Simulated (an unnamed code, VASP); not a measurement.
P: VASP beside the unnamed code

```
CELL_PARAMETERS angstrom
1.64977 -5.51042 0.00000
1.64977 5.51042 0.00000
0.00000 0.00000 4.55587
ATOMIC_POSITIONS crystal
P 0.90459 0.09541 0.08848
P 0.59541 0.40459 0.58848
P 0.09541 0.90459 0.91152
P 0.40459 0.59541 0.41152
```

Alike in both runs: functional r2SCAN; k mesh 12 × 12 × 8; no spin polarisation.

The unnamed code relaxed the structure, and its values are those at the end. VASP's run is a single point on that final structure, the one shown.

|  | VASP | unnamed code |
| --- | --- | --- |
| version | VASP 6.6.1 | unnamed code |
| potentials or method | VASP PAW PBE potentials, release 64 (P) | scalar-relativistic, plane waves, PAW |
| plane-wave cutoff (eV) | 520 | 500 |
| occupations | gaussian, width 0.01 eV | fixed |
| valence electrons in the cell | 20 | 20 |

The unnamed code gave:

```
gap on the k mesh at the Fermi level (eV) : 0.24
least direct gap on the mesh (eV)         : 0.24
pressure (GPa)                            : 0.0
rms of the force components (eV/Å)        : 0.000
```

**Question.** What did VASP give for the same quantities?

**Answer.** gap on the k mesh at the Fermi level (eV): 0.27; least direct gap on the mesh (eV): 0.27; pressure (GPa): -0.6; rms of the force components (eV/Å): 0.057.

VASP's potentials were made for PBE, not for r2SCAN.

Cost of the runs:

- unnamed code: 40 s of wall time on 4 threads of an Arm Neoverse V1, started by `dft run input.yaml --threads 4 --pin off --max-ram 10240MiB --backend cpu --events-out ev --progress --plain --runs-dir out`.

Each time is that of a single run on a shared host, so it is rough. The unnamed code's time covers its whole relaxation, of 4 steps. The unnamed code was a development build.
